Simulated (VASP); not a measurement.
# C in VASP: relaxation of the atoms with PBE

Aim: the relaxation of the atoms of C with PBE.

Program: VASP 6.6.1. These are calculated values, not measurements. Logs are shortened: lines on timing, memory, paths and dates and some standing lists are left out, and cuts for length are marked.

**1. The cell of the first run**

The cell holds a wire or tube with vacuum around it, 6 atoms: a = 2.466 Å, b = 8.872 Å, c = 18.834 Å, α = 90.00°, β = 90.00°, γ = 97.99°.

**2. Relaxation of the atoms, PBE**

Contents of INCAR:

```
PREC = Accurate
ENCUT = 520
EDIFF = 1E-6
ISMEAR = 0
SIGMA = 0.1
LREAL = F
LASPH = T
NELM = 100
ALGO = Normal
ISIF = 2
LWAVE = F
LCHARG = F
LDIPOL = T
IDIPOL = 3
DIPOL = 0.5 0.5 0.500
GGA = PE
IBRION = 2
NSW = 70
EDIFFG = -0.03
ISYM = 0
KPAR = 2
```

Contents of KPOINTS:

```
regular mesh
0
Gamma
  12 4 1
```

Contents of POSCAR:

```
C
1.0
    2.4663455319      0.0000000000      0.0000000000
   -1.2331727659      8.7858796652      0.0000000000
    0.0000000000      0.0000000000     18.8342902583
C
6
Selective dynamics
Direct
    0.0394010091      0.0788020181      0.3716625317  F F F
    0.5492512613      0.0985025226      0.4083303798  F F F
    0.5689517658      0.1379035317      0.4816660760  F F F
    0.0788020181      0.1576040362      0.5183339240  T T T
    0.0985025226      0.1970050453      0.5916696202  T T T
    0.6083527749      0.2167055498      0.6283374683  T T T
```

Potentials or basis: VASP PAW PBE potentials, release 64 (C).

The run is started by

```console
$ cat potpaw_PBE.64/C/POTCAR > POTCAR
$ mpirun -np 2 vasp_std > vasp.out
```

OUTCAR:

```text
PREC = Accurate
   ENCUT = 520
   EDIFF = 1E-6
   ISMEAR = 0
   LREAL = F
   LASPH = T
   NELM = 100
   ISIF = 2
   GGA = PE
   IBRION = 2
   NSW = 70
   EDIFFG = -0.03
   ISYM = 0

 ion  position               nearest neighbor table
   1  0.039  0.079  0.372-   2 1.42   2 1.42
   2  0.549  0.099  0.408-   1 1.42   1 1.42   3 1.42
   3  0.569  0.138  0.482-   4 1.42   4 1.42   2 1.42
   4  0.079  0.158  0.518-   3 1.42   3 1.42   5 1.42
   5  0.099  0.197  0.592-   6 1.42   6 1.42   4 1.42
   6  0.608  0.217  0.628-   5 1.42   5 1.42

IMPORTANT INFORMATION: All symmetrisations will be switched off!
NOSYMM: (Re-)initialisation of all symmetry stuff for point group C_1.

----------------------------------------------------------------------------------------

                                     Primitive cell

  volume of cell :     408.1205

  direct lattice vectors                    reciprocal lattice vectors
     2.466345532  0.000000000  0.000000000     0.405458192  0.056909498  0.000000000
    -1.233172766  8.785879665  0.000000000     0.000000000  0.113818996  0.000000000
     0.000000000  0.000000000 18.834290258     0.000000000  0.000000000  0.053094647

  length of vectors
     2.466345532  8.872000708 18.834290258     0.409432578  0.113818996  0.053094647

  position of ions in fractional coordinates (direct lattice)
     0.039401009  0.078802018  0.371662532
     0.549251261  0.098502523  0.408330380
     0.568951766  0.137903532  0.481666076
     0.078802018  0.157604036  0.518333924
     0.098502523  0.197005045  0.591669620
     0.608352775  0.216705550  0.628337468

  ion indices of the primitive-cell ions
   primitive index   ion index
                 1           1
                 2           2
                 3           3
                 4           4
                 5           5
                 6           6

----------------------------------------------------------------------------------------

 KPOINTS: regular mesh

Automatic generation of k-mesh.
 Grid dimensions read from file:
 generate k-points for:   12    4    1

 Generating k-lattice:

  Cartesian coordinates                     Fractional coordinates (reciprocal lattice)
     0.033788183  0.004742458  0.000000000     0.083333333  0.000000000  0.000000000
[... 110 lines left out ...]
   LEPSILON=     F    determine dielectric tensor
   LRPA    =     F    only Hartree local field effects (RPA)
 conjugate gradient relaxation of ions
 non-spin polarized calculation
 Gauss-broadening in eV      SIGMA  =   0.10
  energy-cutoff  :      520.00
  volume of cell :      408.12
 maximum number of plane-waves:     11084
   NGX =  9   NGY = 33   NGZ = 71

--------------------------------------- Ionic step        1  -------------------------------------------

 number of electron      24.0000000 magnetization

 Free energy of the ion-electron system (eV)
  ---------------------------------------------------
  ext. energy  EPLUGINS =         0.00000000
  ---------------------------------------------------
  free energy    TOTEN  =       -48.80309961 eV

  energy without entropy =      -48.77416764  energy(sigma->0) =      -48.78863363

------------------------ aborting loop because EDIFF is reached ----------------------------------------

 vacuum level on the upper side and lower side of the slab       (xc-potential included)        -0.007        -0.007

  FORCE on cell =-STRESS in cart. coord.  units (eV):
  Direction    XX          YY          ZZ          XY          YZ          ZX
  --------------------------------------------------------------------------------------
  -------------------------------------------------------------------------------------
  Total       -1.6667982      0.0308239      0.7790238      0.0000194      0.2124397      0.0000246
  in kB       -6.5434258      0.1210068      3.0582492      0.0000763      0.8339842      0.0000965
  external PRESSURE =      -1.1213900 kB  Pullay stress =       0.0000000 kB
[... 61 lines left out ...]
  FREE ENERGIE OF THE ION-ELECTRON SYSTEM (eV)
  ---------------------------------------------------
  free  energy   TOTEN  =       -48.5137940416 eV

  energy  without entropy=      -48.4774328697  energy(sigma->0) =      -48.49561346

 dipolmoment           0.000000      0.000000      0.127420 electrons x Angstroem

--------------------------------------- Ionic step        3  -------------------------------------------

 number of electron      23.9999999 magnetization

------------------------ aborting loop because EDIFF is reached ----------------------------------------
[... 195 lines left out ...]
--------------------------------------- Ionic step        8  -------------------------------------------

 number of electron      23.9999999 magnetization

 dipolmoment           0.000000      0.000000     -0.044756 electrons x Angstroem

 Free energy of the ion-electron system (eV)
  ---------------------------------------------------
  ext. energy  EPLUGINS =         0.00000000
  ---------------------------------------------------
  free energy    TOTEN  =       -48.93491715 eV

  energy without entropy =      -48.90431942  energy(sigma->0) =      -48.91961828

 E-fermi :  -4.6021     XC(G=0):  -2.1583

 val. band max:       -4.6489584175   @ k =   0.2500   0.2500   0.0000
 cond. band min:      -4.5539448960   @ k =   0.2500   0.0000   0.0000
 fundamental gap:      0.0950135215
 Fermi energy:        -4.6021219803

 k-point     1 :       0.0000    0.0000    0.0000
  band No.  band energies     occupation
      1     -23.1804      2.00000
      2     -21.5006      2.00000
      3     -19.1696      2.00000
      4     -14.7372      2.00000
      5     -11.1631      2.00000
      6     -10.7177      2.00000
[... 433 lines left out ...]
      3     -17.4583      2.00000
      4     -15.8347      2.00000
      5     -14.3713      2.00000
      6     -12.9657      2.00000
[... 8 lines left out ...]
     15      -0.3551      0.00000
     16       1.3743      0.00000

 [... further k-points ...]

------------------------ aborting loop because EDIFF is reached ----------------------------------------

 vacuum level on the upper side and lower side of the slab       (xc-potential included)        -0.218         0.087

  FORCE on cell =-STRESS in cart. coord.  units (eV):
  Direction    XX          YY          ZZ          XY          YZ          ZX
  --------------------------------------------------------------------------------------
  -------------------------------------------------------------------------------------
  Total       -0.1039788      0.0351251      0.8300808     -0.0000032      0.2264474     -0.0000126
  in kB       -0.4081942      0.1378921      3.2586860     -0.0000126      0.8889748     -0.0000495
  external PRESSURE =       0.9961280 kB  Pullay stress =       0.0000000 kB
[... 21 lines left out ...]
  FREE ENERGIE OF THE ION-ELECTRON SYSTEM (eV)
  ---------------------------------------------------
  free  energy   TOTEN  =       -48.9349171530 eV

  energy  without entropy=      -48.9043194156  energy(sigma->0) =      -48.91961828

 reached required accuracy - stopping structural energy minimisation

 vacuum level on the upper side and lower side of the slab         1.246         1.576
```

CONTCAR:

```text
C
   1.00000000000000
     2.4663455319000001    0.0000000000000000    0.0000000000000000
    -1.2331727659000000    8.7858796651999995    0.0000000000000000
     0.0000000000000000    0.0000000000000000   18.8342902583000011
  C
     6
Selective dynamics
Direct
     0.0394010090999970    0.0788020180999993    0.3716625316999966   F   F   F
     0.5492512613000002    0.0985025226000005    0.4083303797999989   F   F   F
     0.5689517658000014    0.1379035316999975    0.4816660760000033   F   F   F
     0.0785827948596590    0.1571639816065327    0.5175234259931473   T   T   T
     0.0992121178919975    0.1984225073121121    0.5943364537221785   T   T   T
     0.6078554683447688    0.2157090701214031    0.6264409262145271   T   T   T

  0.00000000E+00  0.00000000E+00  0.00000000E+00
  0.00000000E+00  0.00000000E+00  0.00000000E+00
  0.00000000E+00  0.00000000E+00  0.00000000E+00
  0.00000000E+00  0.00000000E+00  0.00000000E+00
  0.00000000E+00  0.00000000E+00  0.00000000E+00
  0.00000000E+00  0.00000000E+00  0.00000000E+00
```

Run time: 22 min. Hardware: 2 MPI ranks of Intel Xeon Platinum 8259CL at 2.50GHz (Skylake/Cascade Lake), shared host; peak memory 0.49 GiB.

Results:

```
Free energy               : -48.9349 eV
Energy gained by relaxing : 22.0 meV/atom
Ionic steps               : 8
Band gap on the k mesh    : 0.10 eV
```

Step by step:
```csv
step,energy change (eV),largest force on free atoms (eV/Å),pressure (GPa)
1,0.0000,3.3483,-0.11
2,0.2893,3.2693,0.85
3,-0.1279,0.4790,0.06
4,-0.1280,0.5387,0.07
5,-0.1274,0.5023,0.15
6,-0.1317,0.0940,0.10
7,-0.1317,0.0742,0.10
8,-0.1318,0.0250,0.10
```

Final structure:
```
C
1.0
     2.46635    0.00000    0.00000
    -1.23317    8.78588    0.00000
     0.00000    0.00000   18.83429
C
6
Direct
  0.03940 0.07880 0.37166
  0.54925 0.09850 0.40833
  0.56895 0.13790 0.48167
  0.07858 0.15716 0.51752
  0.09921 0.19842 0.59434
  0.60786 0.21571 0.62644
```
